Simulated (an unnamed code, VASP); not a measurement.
## One calculation of LiC2, two programs

File INCAR:

```
SYSTEM = LiC2
PREC = Accurate ; ENCUT = 520
EDIFF = 1E-6 ; ISMEAR = 0
SIGMA = 0.1 ; LREAL = .FALSE.
LASPH = .TRUE. ; NELM = 100
ALGO = Normal ; ISIF = 2
LWAVE = .FALSE. ; LCHARG = .FALSE.
GGA = PE ; NBANDS = 20
```

Contents of KPOINTS:

```
Automatic mesh
0
G
  4 4 6
  0 0 0
```

The input POSCAR:

```
LiC2
1.0
    2.0749004200     -4.4253322100      0.0000000000
    2.0749004200      4.4253322100      0.0000000000
    0.0000000000      0.0000000000      2.9491075300
Li C
2 4
Direct
    0.0000000000      0.5000000000      0.0000000000
    0.5000000000      0.0000000000      0.0000000000
    0.1019200500      0.3216338200      0.5000000000
    0.8980799500      0.6783661800      0.5000000000
    0.3216338200      0.1019200500      0.5000000000
    0.6783661800      0.8980799500      0.5000000000
```

Input for the unnamed code:

```yaml
crystal:
  lattice:
    - [2.07490042, -4.42533221, 0.0]
    - [2.07490042, 4.42533221, 0.0]
    - [0.0, 0.0, 2.94910753]
  atoms:
    - { symbol: Li, position: [0.0, 0.5, 0.0] }
    - { symbol: Li, position: [0.5, 0.0, 0.0] }
    - { symbol: C, position: [0.10192005, 0.32163382, 0.5] }
    - { symbol: C, position: [0.89807995, 0.67836618, 0.5] }
    - { symbol: C, position: [0.32163382, 0.10192005, 0.5] }
    - { symbol: C, position: [0.67836618, 0.89807995, 0.5] }
basis:
  ecutwfc: 420
kpoints:
  mp_grid: { grid: [4, 4, 6] }
hamiltonian:
  xc: pbe
scf:
  occupations: { method: gaussian, width: 0.1 }
  lower_state_search: "off"
output:
  forces: true
  stress: true
  eigenvalues: true
```

Alike in both runs: task single point; functional PBE; k mesh 4 × 4 × 6; occupations gaussian, width 0.1 eV; no spin polarisation.

```csv
,VASP,unnamed code
version,VASP 6.6.1,unnamed code
potentials or method,"VASP PAW PBE potentials, release 64 (Li_sv, C)","scalar-relativistic, plane waves, PAW"
plane-wave cutoff (eV),520,420
valence electrons in the cell,22,22
```

```tsv
	VASP	unnamed code	unnamed code less VASP
gap on the k mesh at the Fermi level (eV)	none	none	-
rms of the force components (eV/Å)	2.871	2.862	-0.0092
```

Atom by atom the forces differ by 0.014 eV/Å (rms over components). A gap of «none» marks a metal or a gap that the smearing closes.

The k mesh is coarse, so the values compare programs but aren't converged. Noted on VASP's run: the cutoff is under 1.25 times that of the potentials, so the pressure is a little rough.

Cost of the runs:

- unnamed code: 1.8 s of wall time on 1 thread of an Arm Neoverse V1, started by `dft run input.yaml --threads 1 --pin off --max-ram 2560MiB --backend cpu --events-out ev --progress --plain --runs-dir out`.

Each run was timed once on a host shared with other jobs, which can slow it. A time includes anything else that the run computed. The unnamed code was a development build. These times show the scale of the cost.
